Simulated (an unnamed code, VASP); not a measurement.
# C in VASP and in the unnamed code

```
C
1.0
     0.00000    1.74696    1.74696
     1.74696    0.00000    1.74696
     1.74696    1.74696    0.00000
C
2
Direct
  0.75000 0.75000 0.75000
  0.50000 0.50000 0.50000
```

Alike in both runs: task single point; functional PBEsol-based screened hybrid with a share of 0.25 of exact exchange and HFSCREEN = 0.207; k mesh 7 × 7 × 7; occupations fermi-dirac, width 0.05 eV; no spin polarisation.

```csv
,VASP,unnamed code
version,VASP 6.6.1,unnamed code
potentials or method,"VASP PAW PBE potentials, release 64 (C)",unnamed-code PAW
plane-wave cutoff (eV),520,420
valence electrons in the cell,8,8
```

|  | VASP | unnamed code | unnamed code less VASP |
| --- | --- | --- | --- |
| gap on the k mesh at the Fermi level (eV) | 5.48 | 5.49 | +0.007 |
| least direct gap on the mesh (eV) | 7.13 | 7.13 | +0.006 |
| pressure (GPa) | 19.0 | 17.6 | -1.43 |

VASP's potentials were made for PBE, not for PBEsol-based screened hybrid. With one functional, cell and mesh, what is left measures potentials, basis and numerics.

The k mesh is coarse, so the values compare programs but aren't converged. Noted on the unnamed code's run: odd divisions of the mesh miss points on the zone boundary, where band edges often lie, so the gap on the mesh can be too wide.

Cost of the runs:

|  | VASP | unnamed code |
| --- | --- | --- |
| wall time | not given | 3.9 s |
| run on | 1 core | 2 threads |
| processor | AMD EPYC 9R45 (Zen 5) | Arm Neoverse V1 |
| launch command | `mpirun -np 1 vasp_std > vasp.out` | `dft run input.yaml --threads 2 --pin off --max-ram 5632MiB --backend cpu --events-out ev --progress --plain --runs-dir out` |

Each run was timed once on a shared host, so it is rough. A time includes anything else that the run computed. The unnamed code was a development build. These times show the scale of the cost.
